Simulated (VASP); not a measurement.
Set up this calculation in VASP 6.6.1, as the native input.

```yaml
Task: single point
Functional: PBE
Potentials_or_basis: VASP PAW PBE potentials, release 64 (Mg, O)
Cutoff: 600 eV
k_mesh: 12 × 12 × 12
Occupations: gaussian, width 0.05 eV
Spin: no spin polarisation
Dipole_correction: no
Further_INCAR_settings: ALGO = Normal; EDIFF = 1e-06; NBANDS = 11; ISYM = 0
```

The structure of MgO lies in POSCAR:

```
MgO
1.0
    0.0000000000      2.1269229054      2.1269229054
    2.1269229054      0.0000000000      2.1269229054
    2.1269229054      2.1269229054      0.0000000000
Mg O
1 1
Direct
    0.0117540697     -0.0117540697      0.0117540697
    0.5000000000      0.5000000000      0.5000000000
```

These files were run (other wordings do the same):

INCAR

```
SYSTEM = MgO
PREC = Accurate
ENCUT = 600
EDIFF = 1E-6
ISMEAR = 0
SIGMA = 0.05
LREAL = .False.
LASPH = .True.
NELM = 120
ALGO = Normal
ISIF = 2
LWAVE = .False.
LCHARG = .False.
GGA = PE
ISYM = 0
NBANDS = 11
GGA_COMPAT = .False.
```

KPOINTS

```
regular mesh
0
Gamma
  12 12 12
  0 0 0
```

Potentials or basis: VASP PAW PBE potentials, release 64 (Mg, O).

Run with:

```bash
$ cat potpaw_PBE.64/Mg/POTCAR potpaw_PBE.64/O/POTCAR > POTCAR
$ mpirun -np 1 vasp_std > vasp.out
```

It gave:

```json
{"Pressure": "-0.8 GPa", "Largest force": "0.244 eV/Å", "Band gap on the k mesh": "4.44 eV"}
```

Run time: 87 s on 1 thread of Intel Xeon 8259CL (shared host), peak memory 0.35 GiB.
